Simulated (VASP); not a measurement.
A run of VASP 6.6.1 is set up as follows.

The input INCAR:

```
SYSTEM = Mg12F
PREC = Accurate
ENCUT = 520
EDIFF = 1E-6
ISMEAR = -1
SIGMA = 0.05
LREAL = .FALSE.
LASPH = .TRUE.
NELM = 100
ALGO = Normal
ISIF = 2
LWAVE = .FALSE.
LCHARG = .FALSE.
GGA = PE
NBANDS = 28
```

KPOINTS

```
regular mesh
0
G
  3 2 3
  0 0 0
```

The input POSCAR:

```
Mg12F
1.0
    6.4200000000      0.0000000000      0.0000000000
   -4.8150000000      8.3398250000      0.0000000000
    0.0000000000      0.0000000000      5.2130400000
Mg F
12 1
Direct
    0.1096548175      0.0581067349      0.0049874929
    0.2415233047      0.3073685599      0.5823857097
    0.0548483113      0.3603792646     -0.0023786505
    0.3027712306      0.6312962202      0.5838244096
    0.0480064096      0.7020770820      0.0539032887
    0.1671578706      0.8787234744      0.4987492902
    0.5350332598     -0.0156358197      0.0662185596
    0.6039888762      0.1989010561      0.5691688535
    0.5522445875      0.3667103327      0.1600217915
    0.7658603418      0.6035977973      0.5715283213
    0.5993605458      0.6970290144      0.0555529979
    0.7346960776      0.9691690173      0.5571221399
    0.1589617378      0.4771203233      1.2845096144
```

Potentials or basis: VASP PAW PBE potentials, release 64 (Mg, F).

Command:

```sh
$ cat potpaw_PBE.64/Mg/POTCAR potpaw_PBE.64/F/POTCAR > POTCAR
$ mpirun -np 1 vasp_std > vasp.out
```

Task: Estimate the largest force.

Result: 1.862 eV/Å.

Task: Predict the band gap on the k mesh.

Result: Zero (an odd number of electrons rules out a gap without spin polarisation).

Forces on the atoms (eV/Å):
```
Mg  -0.081 -0.394  0.234
Mg   0.194 -0.564 -0.531
Mg  -0.909 -1.073 -0.645
Mg  -0.462  0.049 -0.239
Mg   0.382 -0.355 -0.425
Mg   0.101  1.371  0.530
Mg  -0.137  0.499 -0.111
Mg  -0.029  0.504  0.544
Mg   0.321  0.121 -1.325
Mg  -0.355 -0.826  0.237
Mg  -0.174  0.332  0.229
Mg   0.994 -0.565 -0.122
F    0.153  0.900  1.623
```

Caveat: the k points lie up to 0.40 Å⁻¹ apart, too coarse for converged energies and pressures of a metal.

Time and hardware: the PBE single point behind this (13 atoms in its input) took 66 s on one MPI rank of Intel Xeon Platinum 8559C (Emerald Rapids). The host was shared with other jobs, which can slow a run.
